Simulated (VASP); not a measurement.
# NbGa (Fm-3m) in VASP: single point with PBE

Aim: the single point of NbGa with PBE.

All numbers are computed with VASP 6.6.1; they aren't measurements. Logs are shortened: lines on timing, memory, paths and dates and some standing lists are left out, and cuts for length are marked.

## (1) The cell of the first run

The structure is cubic, space group Fm-3m (No. 225). Conventional cell: a = 4.934 Å, b = 4.934 Å, c = 4.934 Å, α = 90.00°, β = 90.00°, γ = 90.00°. Nb (site symmetry m-3m) has 6 Ga at 2.47 Å within 3.3 Å. Within 3.3 Å of Ga (site symmetry m-3m) lie 6 Nb at 2.47 Å.

## (2) Single point, PBE

Contents of INCAR:

```
SYSTEM = NbGa
PREC = Accurate
ENCUT = 500
EDIFF = 1E-6
ISMEAR = -1
SIGMA = 0.139
LREAL = .False.
LASPH = .True.
NELM = 120
ALGO = Normal
ISIF = 2
LWAVE = .False.
LCHARG = .False.
GGA = PE
NBANDS = 20
GGA_COMPAT = .False.
```

Contents of KPOINTS:

```
Automatic mesh
0
Gamma
  12 12 12
  0 0 0
```

Contents of POSCAR:

```
NbGa
1.0
    0.0000000000      2.4667870000      2.4667870000
    2.4667870000      0.0000000000      2.4667870000
    2.4667870000      2.4667870000      0.0000000000
Nb Ga
1 1
Direct
    0.0000000000      0.0000000000      0.0000000000
    0.5000000000      0.5000000000      0.5000000000
```

Potentials or basis: VASP PAW PBE potentials, release 64 (Nb_sv, Ga_d).

On the command line:

```bash
cat potpaw_PBE.64/Nb_sv/POTCAR potpaw_PBE.64/Ga_d/POTCAR > POTCAR
mpirun -np 1 vasp_std > vasp.out
```

OUTCAR:

```text
SYSTEM = NbGa
   PREC = Accurate
   ENCUT = 500
   EDIFF = 1E-6
   ISMEAR = -1
   LREAL = .False.
   LASPH = .True.
   NELM = 120
   ISIF = 2
   GGA = PE

 ion  position               nearest neighbor table
   1  0.000  0.000  0.000-   2 2.47   2 2.47   2 2.47   2 2.47   2 2.47   2 2.47
   2  0.500  0.500  0.500-   1 2.47   1 2.47   1 2.47   1 2.47   1 2.47   1 2.47

  LATTYP: Found a face centered cubic cell.
 ALAT       =     4.9335740000

  Lattice vectors:

 A1 = (   0.0000000000,   2.4667870000,   2.4667870000)
 A2 = (   2.4667870000,   0.0000000000,   2.4667870000)
 A3 = (   2.4667870000,   2.4667870000,   0.0000000000)

Analysis of symmetry for initial positions (statically):
=====================================================================
 Subroutine PRICEL returns:
 Original cell was already a primitive cell.

 Routine SETGRP: Setting up the symmetry group for a
 face centered cubic supercell.

 Subroutine GETGRP returns: Found 48 space group operations
 (whereof 48 operations were pure point group operations)
 out of a pool of 48 trial point group operations.

The static configuration has the point symmetry O_h .

Analysis of symmetry for dynamics (positions and initial velocities):
=====================================================================
 Subroutine PRICEL returns:
 Original cell was already a primitive cell.

 Routine SETGRP: Setting up the symmetry group for a
 face centered cubic supercell.

 Subroutine GETGRP returns: Found 48 space group operations
 (whereof 48 operations were pure point group operations)
 out of a pool of 48 trial point group operations.

The dynamic configuration has the point symmetry O_h .

 Subroutine INISYM returns: Found 48 space group operations
 (whereof 48 operations are pure point group operations),
 and found     1 'primitive' translations

----------------------------------------------------------------------------------------

                                     Primitive cell

  volume of cell :      30.0210

  direct lattice vectors                    reciprocal lattice vectors
     0.000000000  2.466787000  2.466787000    -0.202692815  0.202692815  0.202692815
     2.466787000  0.000000000  2.466787000     0.202692815 -0.202692815  0.202692815
     2.466787000  2.466787000  0.000000000     0.202692815  0.202692815 -0.202692815

  length of vectors
[... 77 lines left out ...]
   LNONCOLLINEAR =      F non collinear calculations
   LSORBIT =      F    spin-orbit coupling
   LASPH  =      T    aspherical Exc in radial PAW
   ENCUT  =  500.0 eV  36.75 Ry    6.06 a.u.   6.36  6.36  6.36*2*pi/ulx,y,z
   NELM   =    120;   NELMIN=  2; NELMDL= -5     # of ELM steps
   EDIFF  = 0.1E-05   stopping-criterion for ELM
   LREAL  =      F    real-space projection
   EDIFFG = 0.1E-04   stopping-criterion for IOM
   NSW    =      0    number of steps for IOM
   IBRION =     -1    ionic relax: 0-MD 1-quasi-New 2-CG
   NFREE  =      0    steps in history (QN), initial steepest desc. (CG)
   ISIF   =      2    stress and relaxation
   ISYM   =      2    0-nonsym 1-usesym 2-fastsym
   POTIM  = 0.5000    time-step for ionic-motion
   TEBEG  =    0.0;   TEEND  =   0.0 temperature during run
   PSTRESS=    0.0 pullay stress
   NELECT =      26.0000    total number of electrons
   NUPDOWN=      -1.0000    fix difference up-down
   EMIN   =  10.00;   EMAX   =-10.00  energy-range for DOS
   EFERMI =   0.00;   METHOD = LEGACY
   ISMEAR =    -1;   SIGMA  =   0.14  broadening in eV -4-tet -1-fermi 0-gaus
   EFERMI_NEDOS =   21; number of points for ismear=-14 and -15
   IALGO  =     38    algorithm
   IMIX   =      4    mixing-type and parameters
     AMIX     =   0.40;   BMIX     =  1.00
     AMIX_MAG =   1.60;   BMIX_MAG =  1.00
  volume/ion in A,a.u.               =      15.01       101.30
  Fermi-wavevector in a.u.,A,eV,Ry     =   1.560478  2.948876 33.131429  2.435091
  Thomas-Fermi vector in A             =   2.663684
   LORBIT       =      0    0 simple, 1 ext, 2 COOP (PROOUT), +10 PAW based schemes
   GGA     = PE    functional components
   LHFCALC =     F    Hartree Fock is set to
   AEXX    =    0.0000 exact exchange contribution
   IVDW    =     0    specifies the selected vdW correction
   LEPSILON=     F    determine dielectric tensor
   LRPA    =     F    only Hartree local field effects (RPA)
 non-spin polarized calculation
  energy-cutoff  :      500.00
  volume of cell :       30.02
 maximum number of plane-waves:       778
 NGX is ok and might be reduce to    28

 number of electron      26.0000010 magnetization

 Free energy of the ion-electron system (eV)
  ---------------------------------------------------
  ext. energy  EPLUGINS =         0.00000000
  ---------------------------------------------------
  free energy    TOTEN  =       -12.46222772 eV

  energy without entropy =      -12.42011040  energy(sigma->0) =      -12.44116906

 E-fermi :  10.7673     XC(G=0): -12.8124

 val. band max:       10.7231690103   @ k =  -0.4167   0.4167   0.0000
 cond. band min:      10.7821702973   @ k =   0.0833   0.0833   0.0000
 fundamental gap:      0.0590012870
 Fermi energy:        10.7673154407

 k-point     1 :       0.0000    0.0000    0.0000
  band No.  band energies     occupation
      1     -44.0180      2.00000
      2     -20.0466      2.00000
      3     -20.0466      2.00000
      4     -20.0466      2.00000
      5      -3.9918      2.00000
      6      -3.9918      2.00000
[... 541 lines left out ...]
     19      20.0862      0.00000
     20      24.1882      0.00000

 [... further k-points ...]

------------------------ aborting loop because EDIFF is reached ----------------------------------------

  FORCE on cell =-STRESS in cart. coord.  units (eV):
  Direction    XX          YY          ZZ          XY          YZ          ZX
  --------------------------------------------------------------------------------------
  -------------------------------------------------------------------------------------
  Total        7.0383467      7.0383467      7.0383467      0.0000000     -0.0000000      0.0000000
  in kB      375.6265570    375.6265570    375.6265570      0.0000000     -0.0000000      0.0000000
  external PRESSURE =     375.6265570 kB  Pullay stress =       0.0000000 kB

 VOLUME and BASIS-vectors are now :
 -----------------------------------------------------------------------------
  energy-cutoff  :      500.00
  volume of cell :       30.02
      direct lattice vectors                 reciprocal lattice vectors
     0.000000000  2.466787000  2.466787000    -0.202692815  0.202692815  0.202692815
     2.466787000  0.000000000  2.466787000     0.202692815 -0.202692815  0.202692815
     2.466787000  2.466787000  0.000000000     0.202692815  0.202692815 -0.202692815

 POSITION                                       TOTAL-FORCE (eV/Angst)
 -----------------------------------------------------------------------------------
      0.00000      0.00000      0.00000        -0.000000      0.000000     -0.000000
      2.46679      2.46679      2.46679         0.000000     -0.000000      0.000000
 -----------------------------------------------------------------------------------
    total drift:                                0.000000      0.000000      0.000000

  FREE ENERGIE OF THE ION-ELECTRON SYSTEM (eV)
  ---------------------------------------------------
  free  energy   TOTEN  =       -12.4622277189 eV

  energy  without entropy=      -12.4201103998  energy(sigma->0) =      -12.44116906
```

stdout:

```text
POSCAR found type information on POSCAR NbGa
 POSCAR found :  2 types and       2 ions
 scaLAPACK will be used
 LDA part: xc-table for (Slater+PW92), standard interpolation
 POSCAR, INCAR and KPOINTS ok, starting setup
 FFT: planning ... GRIDC
 FFT: planning ... GRID_SOFT
 FFT: planning ... GRID
 WAVECAR not read
 entering main loop
```

Wall time 44 s (1 thread of Intel Xeon 8481C, shared host); peak memory 0.18 GiB.

Results:

```
Free energy            : -12.4622 eV
Pressure               : 37.6 GPa
Band gap on the k mesh : zero (bands 13 and 14 overlap by 2.26 eV)
```

Levels at points of the mesh, in eV from the Fermi level:
| k point | band 10 | band 11 | band 12 | band 13 | band 14 | band 15 | band 16 | band 17 |
| --- | --- | --- | --- | --- | --- | --- | --- | --- |
| (0.00, 0.00, 0.00) | -10.10 | -0.46 | -0.46 | -0.46 | 0.78 | 0.78 | 5.74 | 5.74 |
| (0.50, 0.00, 0.00) | -5.50 | -5.48 | -2.43 | -2.43 | 1.89 | 1.89 | 3.79 | 6.83 |
| (0.50, 0.50, 0.00) | -7.44 | -2.53 | -2.27 | 1.88 | 2.34 | 2.34 | 2.65 | 2.65 |

Caveat: the cell stands under pressure.

The gap in the log of VASP goes by the Fermi energy; the results here count the filled bands.